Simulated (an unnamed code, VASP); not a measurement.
# Two plane-wave programs on CdSe

```xyz
4
Lattice="4.3834 0.0000 0.0000 -2.1917 3.7961 0.0000 0.0000 0.0000 7.1535" Properties=species:S:1:pos:R:3 pbc="T T T"
Cd    0.0000    2.5307    0.0328
Cd    2.1917    1.2654    3.6095
Se    0.0000    2.5307    2.7213
Se    2.1917    1.2654    6.2981
```

Alike in both runs: task relaxation of cell and atoms; functional PBE; k mesh 12 × 12 × 6; occupations gaussian, width 0.02 eV; no spin polarisation.

|  | VASP | unnamed code |
| --- | --- | --- |
| version | VASP 6.6.1 | unnamed code |
| potentials or method | VASP PAW PBE potentials, release 64 (Cd, Se) | scalar-relativistic, plane waves, PAW |
| plane-wave cutoff (eV) | 600 | 420 |
| valence electrons in the cell | 36 | 72 |

|  | VASP | unnamed code | unnamed code less VASP |
| --- | --- | --- | --- |
| gap on the k mesh at the Fermi level, each at its own relaxed structure (eV) | 0.54 | 0.54 | +0.002 |
| relaxed volume (Å³/atom) | 29.76 | 29.76 | 0.000 |
| relaxed length of the cell vector where the two differ most in proportion (Å) | 7.154 | 7.154 | 0.0000 |

VASP's potentials hold 36 valence electrons a cell and the unnamed code's 72, so a difference there can come from the potentials and not from the codes.

Noted on VASP's run: the relaxation stopped at its first step, so nothing moved.

Time and hardware:

- unnamed code: 77 s of wall time on 1 thread of an Arm Neoverse V2, started by `dft run input.yaml --threads 1 --pin off --max-ram 2560MiB --backend cpu --events-out ev --progress --plain --runs-dir out`.

Each run was timed once on a host shared with other jobs, which can slow it. The unnamed code's time covers its whole relaxation, of 2 steps. The unnamed code was a development build.
